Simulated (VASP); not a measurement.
Set up this calculation in VASP 6.6.1, as the native input.

* Task: single point
* Functional: r2SCAN
* Potentials or basis: VASP PAW PBE potentials, release 64 (Si, C)
* Cutoff: 520 eV
* k mesh: 6 × 6 × 6
* Occupations: gaussian, width 0.05 eV
* Spin: no spin polarisation
* Dipole correction: no
* Further INCAR settings: ALGO = Normal; EDIFF = 1e-06; NBANDS = 26

SiC:

```
Si C
1.0
     4.35629    0.00000    0.00000
     0.00000   -4.35629    0.00000
     0.00000    0.00000   -4.35629
Si C
4 4
Direct
  0.97349 0.97349 0.97349
  0.50000 0.50000 0.00000
  0.50000 0.00000 0.50000
  0.00000 0.50000 0.50000
  0.75000 0.75000 0.75000
  0.25000 0.25000 0.75000
  0.25000 0.75000 0.25000
  0.75000 0.25000 0.25000
```

This cell differs from its parent crystal: atom 1 (Si) moved +0.200 Å towards its neighbour atom 5 (C) at 1.886 Å.

These files were run (other wordings do the same):

POSCAR

```
SiC
1.0
    4.3562899640      0.0000000000      0.0000000000
    0.0000000000     -4.3562899640      0.0000000000
    0.0000000000      0.0000000000     -4.3562899640
Si C
4 4
Direct
   -0.0265065124     -0.0265065124     -0.0265065124
    0.5000000000      0.5000000000      0.0000000000
    0.5000000000      0.0000000000      0.5000000000
    0.0000000000      0.5000000000      0.5000000000
    0.7500000000      0.7500000000      0.7500000000
    0.2500000000      0.2500000000      0.7500000000
    0.2500000000      0.7500000000      0.2500000000
    0.7500000000      0.2500000000      0.2500000000
```

INCAR.step1

```
SYSTEM = SiC
ALGO = Normal
EDIFF = 1E-4
ENCUT = 520
GGA = PE
ISMEAR = 0
LASPH = .TRUE.
LCHARG = .FALSE.
LREAL = .FALSE.
LWAVE = .TRUE.
NBANDS = 26
NELM = 80
PREC = Accurate
SIGMA = 0.05
```

INCAR.step2

```
SYSTEM = SiC
ALGO = Normal
EDIFF = 1E-6
ENCUT = 520
ISIF = 2
ISMEAR = 0
ISTART = 1
LASPH = .TRUE.
LCHARG = .FALSE.
LMIXTAU = .TRUE.
LREAL = .FALSE.
LWAVE = .FALSE.
METAGGA = R2SCAN
NBANDS = 26
NELM = 80
PREC = Accurate
SIGMA = 0.05
```

KPOINTS

```
k-points
0
G
  6 6 6
  0 0 0
```

Potentials or basis: VASP PAW PBE potentials, release 64 (Si, C).

Run with:

```console
$ cat potpaw_PBE.64/Si/POTCAR potpaw_PBE.64/C/POTCAR > POTCAR
$ cp INCAR.step1 INCAR
$ mpirun -np 1 vasp_std > vasp.out
$ cp INCAR.step2 INCAR
$ mpirun -np 1 vasp_std > vasp.out
```

It gave:

```json
{"Pressure": "1.6 GPa", "Largest force": "6.990 eV/Å", "Band gap on the k mesh": "1.27 eV"}
```

Caveat: the cell differs from its parent crystal (atom 1 (Si) moved +0.200 Å towards its neighbour atom 5 (C) at 1.886 Å); the PAW data sets were made with another functional, which shifts forces and pressure a little.

Run time: 60 s on 1 thread of Intel(R) Xeon(R) 6975P-C (Granite Rapids) (shared host), peak memory 0.21 GiB.
